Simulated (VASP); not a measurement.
# BP (Imm2) in VASP: a series of runs

The runs below take BP through single point, with r2SCAN.

All numbers are computed with VASP 6.6.1; they aren't measurements. Logs are shortened: lines on timing, memory, paths and dates and some standing lists are left out, and cuts for length are marked.

## (1) The cell of the first run

It takes space group Imm2 (No. 44, orthorhombic). Conventional cell: a = 3.193 Å, b = 3.225 Å, c = 4.538 Å, α = 90.00°, β = 90.00°, γ = 90.00°. Within 2.6 Å of B (site symmetry mm2) lie 4 P at 1.96 to 1.97 Å. P (site symmetry mm2) has 4 B at 1.96 to 1.97 Å within 2.6 Å.

## (2) Single point, r2SCAN (strain -0.0100 x Voigt [0, 0, 0, 0, 1, 0])

Contents of POSCAR:

```
BP
1.0
   -0.0113450000      2.2690000000      2.2690000000
    2.2576550000      0.0000000000      2.2576550000
    2.2690000000      2.2690000000     -0.0113450000
B P
1 1
Direct
    0.0000000000      0.0000000000      0.0000000000
    0.7500000000      0.7500000000      0.7500000000
```

Contents of INCAR.step1:

```
PREC = Accurate
ENCUT = 520
ISMEAR = 0
SIGMA = 0.05
LREAL = False
LASPH = True
NELM = 100
NBANDS = 11
GGA = PE
ALGO = Normal
EDIFF = 1E-4
LWAVE = True
LCHARG = False
```

Contents of INCAR.step2:

```
PREC = Accurate
ENCUT = 520
EDIFF = 1E-7
ISMEAR = 0
SIGMA = 0.05
LREAL = False
LASPH = True
NELM = 100
ALGO = Normal
ISIF = 2
LWAVE = False
LCHARG = False
METAGGA = R2SCAN
LMIXTAU = True
NBANDS = 11
ISTART = 1
```

Contents of KPOINTS:

```
regular mesh
0
Gamma
  10 10 10
```

Potentials or basis: VASP PAW PBE potentials, release 64 (B, P).

On the command line:

```console
$ cat potpaw_PBE.64/B/POTCAR potpaw_PBE.64/P/POTCAR > POTCAR
$ cp INCAR.step1 INCAR
$ mpirun -np 1 vasp_std > vasp.out
$ cp INCAR.step2 INCAR
$ mpirun -np 1 vasp_std > vasp.out
```

OUTCAR:

```text
PREC = Accurate
   ENCUT = 520
   EDIFF = 1E-7
   ISMEAR = 0
   LREAL = False
   LASPH = True
   NELM = 100
   ISIF = 2
   METAGGA = R2SCAN
   ISTART = 1

 ion  position               nearest neighbor table
   1  0.000  0.000  0.000-   2 1.96   2 1.96   2 1.97   2 1.97
   2  0.750  0.750  0.750-   1 1.96   1 1.96   1 1.97   1 1.97

  LATTYP: Found a body centered orthorhombic cell.
 ALAT       =     3.1928063202
 B/A-ratio  =     1.0100502513
 C/A-ratio  =     1.4213201632

  Lattice vectors:

 A1 = (   2.2690000000,  -2.2690000000,  -0.0113450000)
 A2 = (  -2.2690000000,  -2.2690000000,   0.0113450000)
 A3 = (   0.0113450000,   2.2690000000,  -2.2690000000)

Analysis of symmetry for initial positions (statically):
=====================================================================
 Subroutine PRICEL returns:
 Original cell was already a primitive cell.

 Routine SETGRP: Setting up the symmetry group for a
 body centered orthorhombic supercell.

 Subroutine GETGRP returns: Found  4 space group operations
 (whereof  4 operations were pure point group operations)
 out of a pool of  8 trial point group operations.

The static configuration has the point symmetry C_2v.

Analysis of symmetry for dynamics (positions and initial velocities):
=====================================================================
 Subroutine PRICEL returns:
 Original cell was already a primitive cell.

 Routine SETGRP: Setting up the symmetry group for a
 body centered orthorhombic supercell.

 Subroutine GETGRP returns: Found  4 space group operations
 (whereof  4 operations were pure point group operations)
 out of a pool of  8 trial point group operations.

The dynamic configuration has the point symmetry C_2v.

 Subroutine INISYM returns: Found  4 space group operations
 (whereof  4 operations are pure point group operations),
 and found     1 'primitive' translations

----------------------------------------------------------------------------------------

                                     Primitive cell

  volume of cell :      23.3627

  direct lattice vectors                    reciprocal lattice vectors
    -0.011345000  2.269000000  2.269000000    -0.219265067  0.220361393  0.219265067
     2.257655000  0.000000000  2.257655000     0.221468736 -0.220361393  0.221468736
     2.269000000  2.269000000 -0.011345000     0.219265067  0.220361393 -0.219265067

  length of vectors
[... 84 lines left out ...]
   EDIFFG = 0.1E-05   stopping-criterion for IOM
   NSW    =      0    number of steps for IOM
   IBRION =     -1    ionic relax: 0-MD 1-quasi-New 2-CG
   NFREE  =      0    steps in history (QN), initial steepest desc. (CG)
   ISIF   =      2    stress and relaxation
   ISYM   =      2    0-nonsym 1-usesym 2-fastsym
   POTIM  = 0.5000    time-step for ionic-motion
   TEBEG  =    0.0;   TEEND  =   0.0 temperature during run
   PSTRESS=    0.0 pullay stress
   NELECT =       8.0000    total number of electrons
   NUPDOWN=      -1.0000    fix difference up-down
   EMIN   =  10.00;   EMAX   =-10.00  energy-range for DOS
   EFERMI =   0.00;   METHOD = LEGACY
   ISMEAR =     0;   SIGMA  =   0.05  broadening in eV -4-tet -1-fermi 0-gaus
   EFERMI_NEDOS =   21; number of points for ismear=-14 and -15
   IALGO  =     38    algorithm
   IMIX   =      4    mixing-type and parameters
     AMIX     =   0.40;   BMIX     =  1.00
     AMIX_MAG =   1.60;   BMIX_MAG =  1.00
  volume/ion in A,a.u.               =      11.68        78.83
  Fermi-wavevector in a.u.,A,eV,Ry     =   1.145330  2.164360 17.847860  1.311781
  Thomas-Fermi vector in A             =   2.282019
   LORBIT       =      0    0 simple, 1 ext, 2 COOP (PROOUT), +10 PAW based schemes
   METAGGA = R2SCAN    functional components
   LHFCALC =     F    Hartree Fock is set to
   AEXX    =    0.0000 exact exchange contribution
   IVDW    =     0    specifies the selected vdW correction
   LEPSILON=     F    determine dielectric tensor
   LRPA    =     F    only Hartree local field effects (RPA)
 non-spin polarized calculation
 Gauss-broadening in eV      SIGMA  =   0.05
  energy-cutoff  :      520.00
  volume of cell :       23.36
 maximum number of plane-waves:       638
   NGX = 11   NGY = 11   NGZ = 11

 number of electron       8.0000000 magnetization

 Free energy of the ion-electron system (eV)
  ---------------------------------------------------
  ext. energy  EPLUGINS =         0.00000000
  ---------------------------------------------------
  free energy    TOTEN  =       -17.30970583 eV

  energy without entropy =      -17.30970583  energy(sigma->0) =      -17.30970583

 E-fermi :   7.6758     XC(G=0): -11.5009

 val. band max:        7.4032302302   @ k =   0.0000   0.0000   0.0000
 cond. band min:       8.8292466706   @ k =   0.4000   0.0000   0.4000
 fundamental gap:      1.4260164404
 Fermi energy:         7.6758223943

 k-point     1 :       0.0000    0.0000    0.0000
  band No.  band energies     occupation
      1      -8.8706      2.00000
      2       7.3761      2.00000
      3       7.3880      2.00000
      4       7.4032      2.00000
      5      10.9235      0.00000
      6      11.0246      0.00000
      7      11.1367      0.00000
      8      15.4057      0.00000
      9      19.7959      0.00000
     10      20.0363      0.00000
     11      20.0379      0.00000
[... 309 lines left out ...]
 k-point    24 :      -0.3000    0.2000    0.0000
  band No.  band energies     occupation
      1      -5.8715      2.00000
      2       0.0101      2.00000
      3       2.5256      2.00000
      4       5.3666      2.00000
      5      11.6315      0.00000
      6      13.9467      0.00000
      7      14.8583      0.00000
      8      17.3946      0.00000
      9      18.2863      0.00000
     10      20.9383      0.00000
     11      25.4324      0.00000

 [... further k-points ...]
[... 5 lines left out ...]
  --------------------------------------------------------------------------------------
  -------------------------------------------------------------------------------------
  Total       -0.0932599     -0.0961668     -0.0932599     -0.0000000      0.0000000      0.3115565
  in kB       -6.3956208     -6.5949766     -6.3956208     -0.0000000      0.0000000     21.3660750
  external PRESSURE =      -6.4620727 kB  Pullay stress =       0.0000000 kB

 VOLUME and BASIS-vectors are now :
 -----------------------------------------------------------------------------
  energy-cutoff  :      520.00
  volume of cell :       23.36
      direct lattice vectors                 reciprocal lattice vectors
    -0.011345000  2.269000000  2.269000000    -0.219265067  0.220361393  0.219265067
     2.257655000  0.000000000  2.257655000     0.221468736 -0.220361393  0.221468736
     2.269000000  2.269000000 -0.011345000     0.219265067  0.220361393 -0.219265067

 POSITION                                       TOTAL-FORCE (eV/Angst)
 -----------------------------------------------------------------------------------
      0.00000      0.00000      0.00000        -0.000000      0.067579     -0.000000
      3.38648      3.40350      3.38648         0.000000     -0.067579      0.000000
 -----------------------------------------------------------------------------------
    total drift:                               -0.000000      0.000001     -0.000000

  FREE ENERGIE OF THE ION-ELECTRON SYSTEM (eV)
  ---------------------------------------------------
  free  energy   TOTEN  =       -17.3097058250 eV

  energy  without entropy=      -17.3097058250  energy(sigma->0) =      -17.30970583
```

OUTCAR.step1:

```text
PREC = Accurate
   ENCUT = 520
   ISMEAR = 0
   LREAL = False
   LASPH = True
[... 559 lines left out ...]
      0.00000      0.00000      0.00000         0.000000      0.072911      0.000000
      3.38648      3.40350      3.38648         0.000000     -0.072911     -0.000000
 -----------------------------------------------------------------------------------
    total drift:                               -0.000000     -0.000199     -0.000000

  FREE ENERGIE OF THE ION-ELECTRON SYSTEM (eV)
  ---------------------------------------------------
  free  energy   TOTEN  =       -12.9289746841 eV

  energy  without entropy=      -12.9289746841  energy(sigma->0) =      -12.92897468
```

Run time: 2.6 min. Hardware: 1 thread of Intel Xeon Platinum 8175M at 2.50GHz (Skylake/Cascade Lake), shared host; peak memory 0.17 GiB.

What came out:

```
Free energy            : -17.3097 eV
Pressure               : -0.6 GPa
Largest force          : 0.068 eV/Å
Band gap on the k mesh : 1.43 eV (least direct gap 3.52 eV)
```

Forces on the atoms (eV/Å):
```
B    0.000  0.068  0.000
P    0.000 -0.068  0.000
```

Levels at points of the mesh, in eV from the valence-band top:
| k point | band 1 | band 2 | band 3 | band 4 | band 5 | band 6 | band 7 | band 8 |
| --- | --- | --- | --- | --- | --- | --- | --- | --- |
| (0.00, 0.00, 0.00) | -16.27 | -0.03 | -0.02 | 0.00 | 3.52 | 3.62 | 3.73 | 8.00 |
| (0.50, 0.00, 0.00) | -12.83 | -9.51 | -1.85 | -1.84 | 4.19 | 4.99 | 5.10 | 10.94 |
| (0.00, 0.50, 0.00) | -12.74 | -9.52 | -1.92 | -1.91 | 4.05 | 4.94 | 5.05 | 10.87 |
| (0.50, 0.50, 0.00) | -11.11 | -9.14 | -4.36 | -4.36 | 1.53 | 1.90 | 13.04 | 13.05 |
| (0.50, 0.00, 0.50) | -11.12 | -9.14 | -4.43 | -4.28 | 1.50 | 1.92 | 13.01 | 13.09 |

Caveat: the cell differs from its parent crystal (strain -0.0100 x Voigt [0, 0, 0, 0, 1, 0]); the PAW data sets were made with another functional, which shifts forces and pressure a little. A k mesh can miss the band edges.

## (3) Single point, r2SCAN (strain +0.0050 x Voigt [0, 0, 0, 0, 1, 0])

Contents of POSCAR:

```
BP
1.0
    0.0056725000      2.2690000000      2.2690000000
    2.2746725000      0.0000000000      2.2746725000
    2.2690000000      2.2690000000      0.0056725000
B P
1 1
Direct
    0.0000000000      0.0000000000      0.0000000000
    0.7500000000      0.7500000000      0.7500000000
```

Edit INCAR.step1 of step 2 so:

```diff
@@ -6,3 +6,3 @@
 LASPH = True
-NELM = 100
+NELM = 60
 NBANDS = 11
```

Edit INCAR.step2 of step 2 so:

```diff
@@ -7,3 +7,3 @@
 LASPH = True
-NELM = 100
+NELM = 60
 ALGO = Normal
```

KPOINTS is that of step 2.

Potentials or basis: VASP PAW PBE potentials, release 64 (B, P).

On the command line:

```console
$ cat potpaw_PBE.64/B/POTCAR potpaw_PBE.64/P/POTCAR > POTCAR
$ cp INCAR.step1 INCAR
$ mpirun -np 1 vasp_std > vasp.out
$ cp INCAR.step2 INCAR
$ mpirun -np 1 vasp_std > vasp.out
```

Wall time 2.7 min (1 thread of Intel Xeon Platinum 8175M at 2.50GHz (Skylake/Cascade Lake), shared host); peak memory 0.17 GiB.

Results (log left out):

```
Free energy            : -17.3109 eV
Pressure               : -0.7 GPa
Largest force          : 0.034 eV/Å
Band gap on the k mesh : 1.44 eV (least direct gap 3.58 eV)
```

Forces on the atoms (eV/Å):
```
B    0.000 -0.034  0.000
P    0.000  0.034  0.000
```

Stress tensor (GPa, compression positive):
```
-0.66  0.00 -1.07
 0.00 -0.67  0.00
-1.07  0.00 -0.66
```

Levels at points of the mesh, in eV from the valence-band top:
| k point | band 1 | band 2 | band 3 | band 4 | band 5 | band 6 | band 7 | band 8 | band 9 |
| --- | --- | --- | --- | --- | --- | --- | --- | --- | --- |
| (0.00, 0.00, 0.00) | -16.27 | -0.01 | -0.01 | 0.00 | 3.58 | 3.63 | 3.69 | 8.00 | 12.40 |
| (0.50, 0.00, 0.00) | -12.75 | -9.51 | -1.89 | -1.89 | 4.09 | 4.98 | 5.04 | 10.89 | 15.45 |
| (0.00, 0.50, 0.00) | -12.80 | -9.50 | -1.86 | -1.85 | 4.17 | 5.01 | 5.06 | 10.93 | 15.42 |
| (0.50, 0.50, 0.00) | -11.11 | -9.13 | -4.35 | -4.35 | 1.53 | 1.90 | 13.05 | 13.06 | 16.39 |
| (0.50, 0.00, 0.50) | -11.11 | -9.13 | -4.39 | -4.31 | 1.53 | 1.91 | 13.04 | 13.08 | 16.39 |

Caveat: the cell differs from its parent crystal (strain +0.0050 x Voigt [0, 0, 0, 0, 1, 0]); the PAW data sets were made with another functional, which shifts forces and pressure a little. A k mesh can miss the band edges.

(Continued in part 2 of 2.)
